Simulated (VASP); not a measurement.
# Li in VASP: single point with PBE

Aim: the single point of Li with PBE.

Program: VASP 6.6.1. These are calculated values, not measurements. Logs are shortened: lines on timing, memory, paths and dates and some standing lists are left out, and cuts for length are marked.

## Step 1: The cell of the first run

The cell holds a sheet with vacuum, 4 atoms: a = 3.714 Å, b = 3.714 Å, c = 33.144 Å, α = 90.00°, β = 90.00°, γ = 90.00°.

## Step 2: Single point, PBE

The input, INCAR:

```
SYSTEM = Li
  ALGO = Normal
  DIPOL = 0.5 0.5 0.256
  EDIFF = 1E-6
  ENCUT = 650
  GGA = PE
  GGA_COMPAT = .FALSE.
  IDIPOL = 3
  ISIF = 2
  ISMEAR = -1
  LASPH = .TRUE.
  LCHARG = .FALSE.
  LDIPOL = .TRUE.
  LREAL = .FALSE.
  LWAVE = .FALSE.
  NBANDS = 14
  NELM = 120
  NELMDL = -8
  PREC = Accurate
  SIGMA = 0.1
```

The input, KPOINTS:

```
k-points
0
G
  12 12 1
  0 0 0
```

The input, POSCAR:

```
Li
1.0
    3.7144231883      0.0000000000      0.0000000000
    0.0000000000      3.7144231883      0.0000000000
    0.0000000000      0.0000000000     33.1442305057
Li
4
Direct
    0.0000000000      1.0000000000      0.3255910730
    0.0000000000      1.0000000000      0.1873187077
    0.0000000000      0.5000000000      0.2564548904
    0.5000000000      1.0000000000      0.2564548904
```

Potentials or basis: VASP PAW PBE potentials, release 64 (Li_sv).

Launch:

```bash
> cat potpaw_PBE.64/Li_sv/POTCAR > POTCAR
> mpirun -np 1 vasp_std > vasp.out
```

OUTCAR:

```text
SYSTEM = Li
   EDIFF = 1E-6
   ENCUT = 650
   GGA = PE
   ISIF = 2
   ISMEAR = -1
   LASPH = .TRUE.
   LREAL = .FALSE.
   NELM = 120
   NELMDL = -8
   PREC = Accurate

 ion  position               nearest neighbor table
   1  0.000  0.000  0.326-
   2  0.000  0.000  0.187-
   3  0.000  0.500  0.256-
   4  0.500  0.000  0.256-

  LATTYP: Found a simple tetragonal cell.
 ALAT       =     3.7144231883
 C/A-ratio  =     8.9231164101

  Lattice vectors:

 A1 = (   3.7144231883,   0.0000000000,   0.0000000000)
 A2 = (   0.0000000000,   3.7144231883,   0.0000000000)
 A3 = (   0.0000000000,   0.0000000000,  33.1442305057)

Analysis of symmetry for initial positions (statically):
=====================================================================
 Subroutine PRICEL returns:
 Original cell was already a primitive cell.

 Routine SETGRP: Setting up the symmetry group for a
 simple tetragonal supercell.

 Subroutine GETGRP returns: Found 16 space group operations
 (whereof  8 operations were pure point group operations)
 out of a pool of 16 trial point group operations.

The static configuration has the point symmetry C_4v.
 The point group associated with its full space group is D_4h.

Analysis of symmetry for dynamics (positions and initial velocities):
=====================================================================
 Subroutine PRICEL returns:
 Original cell was already a primitive cell.

 Routine SETGRP: Setting up the symmetry group for a
 simple tetragonal supercell.

 Subroutine GETGRP returns: Found 16 space group operations
 (whereof  8 operations were pure point group operations)
 out of a pool of 16 trial point group operations.

The dynamic configuration has the point symmetry C_4v.
 The point group associated with its full space group is D_4h.

 Subroutine INISYM returns: Found 16 space group operations
 (whereof  8 operations are pure point group operations),
 and found     1 'primitive' translations

----------------------------------------------------------------------------------------

                                     Primitive cell

  volume of cell :     457.2889

  direct lattice vectors                    reciprocal lattice vectors
     3.714423188  0.000000000  0.000000000     0.269220805  0.000000000  0.000000000
     0.000000000  3.714423188  0.000000000     0.000000000  0.269220805  0.000000000
     0.000000000  0.000000000 33.144230506     0.000000000  0.000000000  0.030171164

  length of vectors
     3.714423188  3.714423188 33.144230506     0.269220805  0.269220805  0.030171164

  position of ions in fractional coordinates (direct lattice)
     0.000000000  0.000000000  0.325591073
     0.000000000  0.000000000  0.187318708
     0.000000000  0.500000000  0.256454890
     0.500000000  0.000000000  0.256454890

  ion indices of the primitive-cell ions
   primitive index   ion index
                 1           1
                 2           2
                 3           3
                 4           4

----------------------------------------------------------------------------------------

 KPOINTS: k-points

Automatic generation of k-mesh.
 Grid dimensions read from file:
 generate k-points for:   12   12    1

 Generating k-lattice:

  Cartesian coordinates                     Fractional coordinates (reciprocal lattice)
     0.022435067  0.000000000  0.000000000     0.083333333  0.000000000  0.000000000
     0.000000000  0.022435067  0.000000000     0.000000000  0.083333333  0.000000000
     0.000000000  0.000000000  0.030171164     0.000000000  0.000000000  1.000000000

  Length of vectors
     0.022435067  0.022435067  0.030171164

  Shift w.r.t. Gamma in fractional coordinates (k-lattice)
     0.000000000  0.000000000  0.000000000

 Subroutine IBZKPT returns following result:
 ===========================================

 Found     28 irreducible k-points:

 Following reciprocal coordinates:
            Coordinates               Weight
  0.000000  0.000000  0.000000      1.000000
  0.083333  0.000000  0.000000      4.000000
  0.166667  0.000000  0.000000      4.000000
  0.250000  0.000000  0.000000      4.000000
  0.333333  0.000000  0.000000      4.000000
  0.416667  0.000000  0.000000      4.000000
[... 16 lines left out ...]
  0.333333  0.333333  0.000000      4.000000
  0.416667  0.333333  0.000000      8.000000
 [... further k-points ...]
   k-points           NKPTS =     28   k-points in BZ     NKDIM =     28   number of bands    NBANDS=     14
   number of dos      NEDOS =    301   number of ions     NIONS =      4
   total plane-waves  NPLWV = 286720
   dimension x,y,z NGX =    32 NGY =   32 NGZ =  280
   dimension x,y,z NGXF=    64 NGYF=   64 NGZF=  560
   ions per type =               4
   NGX,Y,Z   is equivalent  to a cutoff of  14.32, 14.32, 14.04 a.u.
   NGXF,Y,Z  is equivalent  to a cutoff of  28.64, 28.64, 28.09 a.u.
 SYSTEM =  Li
   PREC   = accura    normal or accurate (medium, high low for compatibility)
   ISTART =      0    job   : 0-new  1-cont  2-samecut
   ICHARG =      2    charge: 1-file 2-atom 10-const
   ISPIN  =      1    spin polarized calculation?
   LNONCOLLINEAR =      F non collinear calculations
   LSORBIT =      F    spin-orbit coupling
   LASPH  =      T    aspherical Exc in radial PAW
   ENCUT  =  650.0 eV  47.77 Ry    6.91 a.u.   7.72  7.72 68.90*2*pi/ulx,y,z
   NELM   =    120;   NELMIN=  2; NELMDL= -8     # of ELM steps
   EDIFF  = 0.1E-05   stopping-criterion for ELM
   LREAL  =      F    real-space projection
   EDIFFG = 0.1E-04   stopping-criterion for IOM
   NSW    =      0    number of steps for IOM
   IBRION =     -1    ionic relax: 0-MD 1-quasi-New 2-CG
   NFREE  =      0    steps in history (QN), initial steepest desc. (CG)
   ISIF   =      2    stress and relaxation
   ISYM   =      2    0-nonsym 1-usesym 2-fastsym
   POTIM  = 0.5000    time-step for ionic-motion
   TEBEG  =    0.0;   TEEND  =   0.0 temperature during run
   PSTRESS=    0.0 pullay stress
   NELECT =      12.0000    total number of electrons
   NUPDOWN=      -1.0000    fix difference up-down
   EMIN   =  10.00;   EMAX   =-10.00  energy-range for DOS
   EFERMI =   0.00;   METHOD = LEGACY
   ISMEAR =    -1;   SIGMA  =   0.10  broadening in eV -4-tet -1-fermi 0-gaus
   EFERMI_NEDOS =   21; number of points for ismear=-14 and -15
   IALGO  =     38    algorithm
   IMIX   =      4    mixing-type and parameters
     AMIX     =   0.40;   BMIX     =  1.00
     AMIX_MAG =   1.60;   BMIX_MAG =  1.00
  volume/ion in A,a.u.               =     114.32       771.48
  Fermi-wavevector in a.u.,A,eV,Ry     =   0.486487  0.919328  3.220092  0.236670
  Thomas-Fermi vector in A             =   1.487270
   LORBIT       =      0    0 simple, 1 ext, 2 COOP (PROOUT), +10 PAW based schemes
   GGA     = PE    functional components
   LHFCALC =     F    Hartree Fock is set to
   AEXX    =    0.0000 exact exchange contribution
   IVDW    =     0    specifies the selected vdW correction
   LEPSILON=     F    determine dielectric tensor
   LRPA    =     F    only Hartree local field effects (RPA)
 non-spin polarized calculation
  energy-cutoff  :      650.00
  volume of cell :      457.29
 maximum number of plane-waves:     17256
 NGX is ok and might be reduce to    32

 dipolmoment           0.000000      0.000000     -0.000002 electrons x Angstroem

 number of electron      12.0000025 magnetization

 dipolmoment           0.000000      0.000000      0.000001 electrons x Angstroem

 Free energy of the ion-electron system (eV)
  ---------------------------------------------------
  ext. energy  EPLUGINS =         0.00000000
  ---------------------------------------------------
  free energy    TOTEN  =        -6.40224706 eV

  energy without entropy =       -6.33191861  energy(sigma->0) =       -6.36708284

 E-fermi :  -2.0006     XC(G=0):  -1.8691

 val. band max:       -2.0358114433   @ k =   0.4167   0.1667   0.0000
 cond. band min:      -1.9844138191   @ k =   0.4167   0.2500   0.0000
 fundamental gap:      0.0513976242
 Fermi energy:        -2.0005771834

 k-point     1 :       0.0000    0.0000    0.0000
  band No.  band energies     occupation
      1     -49.6123      2.00000
      2     -49.6122      2.00000
      3     -48.5333      2.00000
      4     -48.4726      2.00000
      5      -5.0823      2.00000
      6      -3.8538      2.00000
      7      -2.1616      1.66685
      8      -1.2869      0.00159
      9       0.4060      0.00000
     10       0.5684      0.00000
     11       0.7939      0.00000
     12       1.2371      0.00000
     13       1.5482      0.00000
     14       2.1187      0.00000

 k-point     2 :       0.0833    0.0000    0.0000
  band No.  band energies     occupation
      1     -49.6123      2.00000
      2     -49.6122      2.00000
      3     -48.5322      2.00000
      4     -48.4736      2.00000
      5      -5.0265      2.00000
      6      -3.7897      2.00000
      7      -2.0990      1.45575
      8      -1.2136      0.00076
      9       0.4757      0.00000
     10       0.6432      0.00000
     11       0.8654      0.00000
     12       1.3115      0.00000
     13       1.5353      0.00000
     14       1.6788      0.00000
[... 343 lines left out ...]
      1     -49.6115      2.00000
      2     -49.6115      2.00000
      3     -48.5097      2.00000
      4     -48.4945      2.00000
      5      -3.3621      2.00000
      6      -1.8340      0.31805
      7      -1.4034      0.00509
      8      -0.1505      0.00000
      9       0.1334      0.00000
     10       0.4793      0.00000
     11       1.0116      0.00000
     12       2.2536      0.00000
     13       2.5740      0.00000
     14       2.9627      0.00000

 k-point    24 :       0.4167    0.3333    0.0000
  band No.  band energies     occupation
      1     -49.6114      2.00000
      2     -49.6114      2.00000
      3     -48.5059      2.00000
      4     -48.4981      2.00000
      5      -2.9234      1.99980
      6      -1.7724      0.18522
      7      -1.2996      0.00180
      8       0.0126      0.00000
      9       0.0175      0.00000
     10       0.1997      0.00000
     11       1.6028      0.00000
     12       2.1348      0.00000
     13       2.6874      0.00000
     14       2.9133      0.00000

 [... further k-points ...]

------------------------ aborting loop because EDIFF is reached ----------------------------------------

 vacuum level on the upper side and lower side of the slab       (xc-potential included)        -0.006        -0.006

  FORCE on cell =-STRESS in cart. coord.  units (eV):
  Direction    XX          YY          ZZ          XY          YZ          ZX
  --------------------------------------------------------------------------------------
  -------------------------------------------------------------------------------------
  Total       -0.1048467     -0.1048467     -0.0943358      0.0000000      0.0000000      0.0000000
  in kB       -0.3673455     -0.3673455     -0.3305188      0.0000000      0.0000000      0.0000000
  external PRESSURE =      -0.3550699 kB  Pullay stress =       0.0000000 kB

 VOLUME and BASIS-vectors are now :
 -----------------------------------------------------------------------------
  energy-cutoff  :      650.00
  volume of cell :      457.29
      direct lattice vectors                 reciprocal lattice vectors
     3.714423188  0.000000000  0.000000000     0.269220805  0.000000000  0.000000000
     0.000000000  3.714423188  0.000000000     0.000000000  0.269220805  0.000000000
     0.000000000  0.000000000 33.144230506     0.000000000  0.000000000  0.030171164

 POSITION                                       TOTAL-FORCE (eV/Angst)
 -----------------------------------------------------------------------------------
      0.00000      0.00000     10.79147         0.000000      0.000000      0.002864
      0.00000      0.00000      6.20853         0.000000     -0.000000     -0.002864
      0.00000      1.85721      8.50000         0.000000     -0.000000      0.000000
      1.85721      0.00000      8.50000         0.000000      0.000000      0.000000
 -----------------------------------------------------------------------------------
    total drift:                                0.000000      0.000000      0.000027

  FREE ENERGIE OF THE ION-ELECTRON SYSTEM (eV)
  ---------------------------------------------------
  free  energy   TOTEN  =        -6.4022470586 eV

  energy  without entropy=       -6.3319186143  energy(sigma->0) =       -6.36708284

 vacuum level on the upper side and lower side of the slab         0.650         0.650
```

Wall time 6 min (1 thread of Intel Xeon 8481C, shared host); peak memory 0.66 GiB.

What came out:

```yaml
Free_energy: -6.4022 eV
Band_gap_on_the_k_mesh: zero (bands 6 and 7 overlap by 0.77 eV)
```

Forces in eV/Å, atoms in the order of the input:
```
Li   0.000  0.000  0.003
Li   0.000  0.000 -0.003
Li   0.000  0.000  0.000
Li   0.000  0.000  0.000
```

The gap in the log of VASP goes by the Fermi energy; the results here count the filled bands.